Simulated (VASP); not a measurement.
# Rh (Fd-3m) in VASP: single point with r2SCAN

Aim: the single point of Rh with r2SCAN.

Program: VASP 6.6.1. These are calculated values, not measurements. Logs are shortened: lines on timing, memory, paths and dates and some standing lists are left out, and cuts for length are marked.

### 1 The cell of the first run

It takes space group Fd-3m (No. 227, cubic). The conventional cell has a = 5.512 Å, b = 5.512 Å, c = 5.512 Å, α = 90.00°, β = 90.00°, γ = 90.00°. Within 3.2 Å of Rh (site symmetry -43m) lie 4 Rh at 2.39 Å.

This isn't the form of Rh at room conditions, which is fcc.

### 2 Single point, r2SCAN

Contents of POSCAR:

```
Rh
1.0
    0.0000000000      2.7562441710      2.7562441710
    2.7562441710      0.0000000000      2.7562441710
    2.7562441710      2.7562441710      0.0000000000
Rh
2
Direct
   -0.1250000000     -0.1250000000     -0.1250000000
    0.1250000000      0.1250000000      0.1250000000
```

Contents of INCAR.step1:

```
SYSTEM = Rh
PREC = Accurate
ENCUT = 550
ISMEAR = -1
SIGMA = 0.05
LREAL = .False.
LASPH = .True.
NELM = 120
NBANDS = 22
GGA = PE
ALGO = Normal
EDIFF = 1E-5
LWAVE = .True.
LCHARG = .False.
GGA_COMPAT = .False.
```

Contents of INCAR.step2:

```
SYSTEM = Rh
PREC = Accurate
ENCUT = 550
EDIFF = 1E-6
ISMEAR = -1
SIGMA = 0.05
LREAL = .False.
LASPH = .True.
NELM = 120
ALGO = Normal
ISIF = 2
LWAVE = .False.
LCHARG = .False.
METAGGA = R2SCAN
LMIXTAU = .True.
NBANDS = 22
ISTART = 1
GGA_COMPAT = .False.
```

Contents of KPOINTS:

```
Automatic mesh
0
Gamma
  13 13 13
  0 0 0
```

Potentials or basis: VASP PAW PBE potentials, release 64 (Rh_pv).

On the command line:

```sh
$ cat potpaw_PBE.64/Rh_pv/POTCAR > POTCAR
$ cp INCAR.step1 INCAR
$ mpirun -np 1 vasp_std > vasp.out
$ cp INCAR.step2 INCAR
$ mpirun -np 1 vasp_std > vasp.out
```

OUTCAR:

```text
SYSTEM = Rh
   PREC = Accurate
   ENCUT = 550
   EDIFF = 1E-6
   ISMEAR = -1
   LREAL = .False.
   LASPH = .True.
   NELM = 120
   ISIF = 2
   METAGGA = R2SCAN
   ISTART = 1

 ion  position               nearest neighbor table
   1  0.875  0.875  0.875-   2 2.39   2 2.39   2 2.39   2 2.39
   2  0.125  0.125  0.125-   1 2.39   1 2.39   1 2.39   1 2.39

  LATTYP: Found a face centered cubic cell.
 ALAT       =     5.5124883420

  Lattice vectors:

 A1 = (   0.0000000000,   2.7562441710,   2.7562441710)
 A2 = (   2.7562441710,   0.0000000000,   2.7562441710)
 A3 = (   2.7562441710,   2.7562441710,   0.0000000000)

Analysis of symmetry for initial positions (statically):
=====================================================================
 Subroutine PRICEL returns:
 Original cell was already a primitive cell.

 Routine SETGRP: Setting up the symmetry group for a
 face centered cubic supercell.

 Subroutine GETGRP returns: Found 48 space group operations
 (whereof 12 operations were pure point group operations)
 out of a pool of 48 trial point group operations.

The static configuration has the point symmetry D_3d.
 The point group associated with its full space group is O_h .

Analysis of symmetry for dynamics (positions and initial velocities):
=====================================================================
 Subroutine PRICEL returns:
 Original cell was already a primitive cell.

 Routine SETGRP: Setting up the symmetry group for a
 face centered cubic supercell.

 Subroutine GETGRP returns: Found 48 space group operations
 (whereof 12 operations were pure point group operations)
 out of a pool of 48 trial point group operations.

The dynamic configuration has the point symmetry D_3d.
 The point group associated with its full space group is O_h .

 Subroutine INISYM returns: Found 48 space group operations
 (whereof 12 operations are pure point group operations),
 and found     1 'primitive' translations

----------------------------------------------------------------------------------------

                                     Primitive cell

  volume of cell :      41.8777

  direct lattice vectors                    reciprocal lattice vectors
     0.000000000  2.756244171  2.756244171    -0.181406279  0.181406279  0.181406279
     2.756244171  0.000000000  2.756244171     0.181406279 -0.181406279  0.181406279
     2.756244171  2.756244171  0.000000000     0.181406279  0.181406279 -0.181406279

  length of vectors
     3.897917888  3.897917888  3.897917888     0.314204893  0.314204893  0.314204893

  position of ions in fractional coordinates (direct lattice)
     0.875000000  0.875000000  0.875000000
     0.125000000  0.125000000  0.125000000

  ion indices of the primitive-cell ions
   primitive index   ion index
                 1           1
                 2           2

----------------------------------------------------------------------------------------

 KPOINTS: Automatic mesh

Automatic generation of k-mesh.
 Grid dimensions read from file:
 generate k-points for:   13   13   13

 Generating k-lattice:

  Cartesian coordinates                     Fractional coordinates (reciprocal lattice)
    -0.013954329  0.013954329  0.013954329     0.076923077  0.000000000  0.000000000
     0.013954329 -0.013954329  0.013954329     0.000000000  0.076923077  0.000000000
     0.013954329  0.013954329 -0.013954329     0.000000000  0.000000000  0.076923077

  Length of vectors
     0.024169607  0.024169607  0.024169607

  Shift w.r.t. Gamma in fractional coordinates (k-lattice)
     0.000000000  0.000000000  0.000000000

 Subroutine IBZKPT returns following result:
 ===========================================

 Found     84 irreducible k-points:

 Following reciprocal coordinates:
            Coordinates               Weight
  0.000000  0.000000  0.000000      1.000000
  0.076923  0.000000  0.000000      8.000000
  0.153846  0.000000  0.000000      8.000000
  0.230769  0.000000  0.000000      8.000000
  0.307692  0.000000  0.000000      8.000000
  0.384615  0.000000  0.000000      8.000000
[... 16 lines left out ...]
  0.384615  0.153846  0.000000     24.000000
  0.461538  0.153846  0.000000     24.000000
 [... further k-points ...]
   k-points           NKPTS =     84   k-points in BZ     NKDIM =     84   number of bands    NBANDS=     22
   number of dos      NEDOS =    301   number of ions     NIONS =      2
   total plane-waves  NPLWV =  27000
   dimension x,y,z NGX =    30 NGY =   30 NGZ =   30
   dimension x,y,z NGXF=    60 NGYF=   60 NGZF=   60
   ions per type =               2
   NGX,Y,Z   is equivalent  to a cutoff of  12.79, 12.79, 12.79 a.u.
   NGXF,Y,Z  is equivalent  to a cutoff of  25.59, 25.59, 25.59 a.u.
 SYSTEM =  Rh
   PREC   = accura    normal or accurate (medium, high low for compatibility)
   ISTART =      1    job   : 0-new  1-cont  2-samecut
   ICHARG =      0    charge: 1-file 2-atom 10-const
   ISPIN  =      1    spin polarized calculation?
   LNONCOLLINEAR =      F non collinear calculations
   LSORBIT =      F    spin-orbit coupling
   LASPH  =      T    aspherical Exc in radial PAW
   ENCUT  =  550.0 eV  40.42 Ry    6.36 a.u.   7.45  7.45  7.45*2*pi/ulx,y,z
   NELM   =    120;   NELMIN=  2; NELMDL=  0     # of ELM steps
   EDIFF  = 0.1E-05   stopping-criterion for ELM
   LREAL  =      F    real-space projection
   EDIFFG = 0.1E-04   stopping-criterion for IOM
   NSW    =      0    number of steps for IOM
   IBRION =     -1    ionic relax: 0-MD 1-quasi-New 2-CG
   NFREE  =      0    steps in history (QN), initial steepest desc. (CG)
   ISIF   =      2    stress and relaxation
   ISYM   =      2    0-nonsym 1-usesym 2-fastsym
   POTIM  = 0.5000    time-step for ionic-motion
   TEBEG  =    0.0;   TEEND  =   0.0 temperature during run
   PSTRESS=    0.0 pullay stress
   NELECT =      30.0000    total number of electrons
   NUPDOWN=      -1.0000    fix difference up-down
   EMIN   =  10.00;   EMAX   =-10.00  energy-range for DOS
   EFERMI =   0.00;   METHOD = LEGACY
   ISMEAR =    -1;   SIGMA  =   0.05  broadening in eV -4-tet -1-fermi 0-gaus
   EFERMI_NEDOS =   21; number of points for ismear=-14 and -15
   IALGO  =     38    algorithm
   IMIX   =      4    mixing-type and parameters
     AMIX     =   0.40;   BMIX     =  1.00
     AMIX_MAG =   1.60;   BMIX_MAG =  1.00
  volume/ion in A,a.u.               =      20.94       141.30
  Fermi-wavevector in a.u.,A,eV,Ry     =   1.464831  2.768129 29.194432  2.145730
  Thomas-Fermi vector in A             =   2.580760
   LORBIT       =      0    0 simple, 1 ext, 2 COOP (PROOUT), +10 PAW based schemes
   METAGGA = R2SCAN    functional components
   LHFCALC =     F    Hartree Fock is set to
   AEXX    =    0.0000 exact exchange contribution
   IVDW    =     0    specifies the selected vdW correction
   LEPSILON=     F    determine dielectric tensor
   LRPA    =     F    only Hartree local field effects (RPA)
 non-spin polarized calculation
  energy-cutoff  :      550.00
  volume of cell :       41.88
 maximum number of plane-waves:      1243
 NGX is ok and might be reduce to    30

 number of electron      30.0000011 magnetization

 Free energy of the ion-electron system (eV)
  ---------------------------------------------------
  ext. energy  EPLUGINS =         0.00000000
  ---------------------------------------------------
  free energy    TOTEN  =       -46.04771602 eV

  energy without entropy =      -46.02029001  energy(sigma->0) =      -46.03400301

 E-fermi :   6.2747     XC(G=0): -11.8422

 val. band max:        6.2705545244   @ k =   0.1538   0.1538   0.0000
 cond. band min:       6.2848783205   @ k =  -0.2308   0.3077   0.0769
 fundamental gap:      0.0143237961
 Fermi energy:         6.2746801538

 k-point     1 :       0.0000    0.0000    0.0000
  band No.  band energies     occupation
      1     -42.3325      2.00000
      2     -42.3325      2.00000
      3     -42.3325      2.00000
      4     -41.6751      2.00000
      5     -41.6751      2.00000
      6     -41.6751      2.00000
[... 14 lines left out ...]
     21      19.4562      0.00000
     22      19.7100      0.00000

 k-point     2 :       0.0769    0.0000    0.0000
  band No.  band energies     occupation
      1     -42.3367      2.00000
      2     -42.3367      2.00000
      3     -42.3312      2.00000
      4     -41.6769      2.00000
      5     -41.6708      2.00000
      6     -41.6708      2.00000
[... 14 lines left out ...]
     21      19.0259      0.00000
     22      20.1162      0.00000

 k-point     3 :       0.1538    0.0000    0.0000
  band No.  band energies     occupation
      1     -42.3482      2.00000
      2     -42.3482      2.00000
      3     -42.3275      2.00000
      4     -41.6818      2.00000
      5     -41.6590      2.00000
      6     -41.6590      2.00000
[... 14 lines left out ...]
     21      18.3619      0.00000
     22      20.7053      0.00000

 k-point     4 :       0.2308    0.0000    0.0000
  band No.  band energies     occupation
      1     -42.3637      2.00000
      2     -42.3637      2.00000
      3     -42.3223      2.00000
      4     -41.6886      2.00000
      5     -41.6429      2.00000
      6     -41.6429      2.00000
[... 14 lines left out ...]
     21      17.8228      0.00000
     22      20.6711      0.00000

 k-point     5 :       0.3077    0.0000    0.0000
  band No.  band energies     occupation
      1     -42.3794      2.00000
      2     -42.3794      2.00000
      3     -42.3169      2.00000
      4     -41.6958      2.00000
      5     -41.6267      2.00000
      6     -41.6267      2.00000
[... 14 lines left out ...]
     21      17.4409      0.00000
     22      20.4806      0.00000

 k-point     6 :       0.3846    0.0000    0.0000
  band No.  band energies     occupation
      1     -42.3920      2.00000
      2     -42.3920      2.00000
      3     -42.3124      2.00000
      4     -41.7017      2.00000
      5     -41.6137      2.00000
      6     -41.6137      2.00000
[... 14 lines left out ...]
     21      17.2051      0.00000
     22      20.3312      0.00000

 k-point     7 :       0.4615    0.0000    0.0000
  band No.  band energies     occupation
      1     -42.3989      2.00000
      2     -42.3989      2.00000
      3     -42.3099      2.00000
      4     -41.7050      2.00000
      5     -41.6065      2.00000
      6     -41.6065      2.00000
[... 324 lines left out ...]
      6     -41.6407      2.00000
[... 14 lines left out ...]
     21      18.2958      0.00000
     22      18.4123      0.00000

 k-point    21 :       0.2308    0.1538    0.0000
  band No.  band energies     occupation
      1     -42.3822      2.00000
      2     -42.3818      2.00000
      3     -42.2785      2.00000
      4     -41.7331      2.00000
      5     -41.6244      2.00000
      6     -41.6243      2.00000
[... 14 lines left out ...]
     21      17.4266      0.00000
     22      18.7097      0.00000

 k-point    22 :       0.3077    0.1538    0.0000
  band No.  band energies     occupation
      1     -42.4007      2.00000
      2     -42.3973      2.00000
      3     -42.2618      2.00000
      4     -41.7508      2.00000
      5     -41.6083      2.00000
      6     -41.6059      2.00000
[... 14 lines left out ...]
     21      17.2548      0.00000
     22      19.6624      0.00000

 k-point    23 :       0.3846    0.1538    0.0000
  band No.  band energies     occupation
      1     -42.4194      2.00000
      2     -42.4092      2.00000
      3     -42.2468      2.00000
      4     -41.7664      2.00000
      5     -41.5960      2.00000
      6     -41.5876      2.00000
[... 14 lines left out ...]
     21      17.1273      0.00000
     22      20.8692      0.00000

 k-point    24 :       0.4615    0.1538    0.0000
  band No.  band energies     occupation
      1     -42.4348      2.00000
      2     -42.4151      2.00000
      3     -42.2364      2.00000
      4     -41.7771      2.00000
      5     -41.5899      2.00000
      6     -41.5726      2.00000
[... 14 lines left out ...]
     21      17.0812      0.00000
     22      21.5987      0.00000

 [... further k-points ...]

------------------------ aborting loop because EDIFF is reached ----------------------------------------

  FORCE on cell =-STRESS in cart. coord.  units (eV):
  Direction    XX          YY          ZZ          XY          YZ          ZX
  --------------------------------------------------------------------------------------
  -------------------------------------------------------------------------------------
  Total       -0.8738366     -0.8738366     -0.8738366      0.0000000      0.0000000      0.0000000
  in kB      -33.4316459    -33.4316459    -33.4316459      0.0000000      0.0000000      0.0000000
  external PRESSURE =     -33.4316459 kB  Pullay stress =       0.0000000 kB

 VOLUME and BASIS-vectors are now :
 -----------------------------------------------------------------------------
  energy-cutoff  :      550.00
  volume of cell :       41.88
      direct lattice vectors                 reciprocal lattice vectors
     0.000000000  2.756244171  2.756244171    -0.181406279  0.181406279  0.181406279
     2.756244171  0.000000000  2.756244171     0.181406279 -0.181406279  0.181406279
     2.756244171  2.756244171  0.000000000     0.181406279  0.181406279 -0.181406279

 POSITION                                       TOTAL-FORCE (eV/Angst)
 -----------------------------------------------------------------------------------
      4.82343      4.82343      4.82343        -0.000000      0.000000      0.000000
      0.68906      0.68906      0.68906         0.000000     -0.000000     -0.000000
 -----------------------------------------------------------------------------------
    total drift:                               -0.000000      0.000000      0.000000

  FREE ENERGIE OF THE ION-ELECTRON SYSTEM (eV)
  ---------------------------------------------------
  free  energy   TOTEN  =       -46.0477160168 eV

  energy  without entropy=      -46.0202900080  energy(sigma->0) =      -46.03400301
```

Run time: 3.7 min. Hardware: 1 thread of AMD EPYC 7R13 (Zen 3), shared host; peak memory 0.18 GiB.

What came out:

```
Free energy            : -46.0477 eV
Pressure               : -3.3 GPa
Band gap on the k mesh : zero (bands 15 and 16 overlap by 1.16 eV)
```

Caveat: the cell stands under tension; the PAW data sets were made with another functional, which shifts forces and pressure a little.
